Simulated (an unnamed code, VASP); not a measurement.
## Two plane-wave programs on MgSe3

INCAR

```
SYSTEM = MgSe3
PREC = Accurate
ENCUT = 600
EDIFF = 1E-7
ISMEAR = 0
SIGMA = 0.1
LREAL = .FALSE.
LASPH = .TRUE.
NELM = 60
ALGO = Normal
ISIF = 3
LWAVE = .FALSE.
LCHARG = .FALSE.
GGA = PE
IBRION = 2
NSW = 100
EDIFFG = -0.01
```

KPOINTS

```
regular mesh
0
G
  6 6 8
  0 0 0
```

File POSCAR:

```
MgSe3
1.0
    7.8826082564      0.0000000000      0.0000000000
   -3.9413041282      6.8265389981      0.0000000000
    0.0000000000      0.0000000000      4.7037559673
Mg Se
2 6
Direct
    0.3333333333      0.6666666667      0.5000000000
    0.6666666667      0.3333333333      0.5000000000
    0.4151747231      0.4151747231      0.2053135254
    0.0000000000      0.5848252769      0.2053135254
    0.5848252769      0.0000000000      0.2053135254
    0.0000000000      0.4151747231      0.7946864746
    0.5848252769      0.5848252769      0.7946864746
    0.4151747231      0.0000000000      0.7946864746
```

Input for the unnamed code:

```yaml
crystal:
  lattice:
    - [7.8826082564, 0.0, 0.0]
    - [-3.9413041282, 6.8265389981, 0.0]
    - [0.0, 0.0, 4.7037559673]
  atoms:
    - { symbol: Mg, position: [0.3333333333, 0.6666666667, 0.5] }
    - { symbol: Mg, position: [0.6666666667, 0.3333333333, 0.5] }
    - { symbol: Se, position: [0.4151747231, 0.4151747231, 0.2053135254] }
    - { symbol: Se, position: [0.0, 0.5848252769, 0.2053135254] }
    - { symbol: Se, position: [0.5848252769, 0.0, 0.2053135254] }
    - { symbol: Se, position: [0.0, 0.4151747231, 0.7946864746] }
    - { symbol: Se, position: [0.5848252769, 0.5848252769, 0.7946864746] }
    - { symbol: Se, position: [0.4151747231, 0.0, 0.7946864746] }
basis:
  ecutwfc: 420
kpoints:
  mp_grid: { grid: [6, 6, 8] }
hamiltonian:
  xc: pbe
scf:
  occupations: { method: gaussian, width: 0.1 }
output:
  forces: true
  stress: true
  eigenvalues: true
  write_density: true
  write_potential: true
  elf: true
  volumetric_format: npy
relax:
  adjacent_minimum: "off"
  f_tol: 0.01
  max_steps: 80
  cell: { stress_tol: 0.05 }
```

Alike in both runs: task relaxation of cell and atoms; functional PBE; k mesh 6 × 6 × 8; occupations gaussian, width 0.1 eV; no spin polarisation.

|  | VASP | unnamed code |
| --- | --- | --- |
| version | VASP 6.6.1 | unnamed code |
| potentials or method | VASP PAW PBE potentials, release 64 (Mg, Se) | scalar-relativistic, plane waves, PAW |
| plane-wave cutoff (eV) | 600 | 420 |
| valence electrons in the cell | 40 | 116 |

|  | VASP | unnamed code | unnamed code less VASP |
| --- | --- | --- | --- |
| gap on the k mesh at the Fermi level, each at its own relaxed structure (eV) | none | none | - |
| relaxed volume (Å³/atom) | 32.35 | 32.39 | +0.041 |
| relaxed length of the cell vector where the two differ most in proportion (Å) | 4.696 | 4.700 | +0.0032 |

A gap of «none» marks a metal or a gap that the smearing closes. VASP's potentials hold 40 valence electrons a cell and the unnamed code's 116, so a difference there can come from the potentials and not from the codes. The unnamed code's warnings: xc potential rough in thin density.

Time and hardware:

- unnamed code: 9.8 min of wall time on 1 thread of an Intel Xeon at 2.5 GHz (Skylake/Cascade Lake), started by `dft run input.yaml --threads 1 --pin off --max-ram 2560MiB --backend cpu --events-out ev --progress --plain --runs-dir out`.

Each run was timed once on a host shared with other jobs, which can slow it. The unnamed code's time covers its whole relaxation, of 6 steps. The unnamed code was a development build. These times show the scale of the cost.
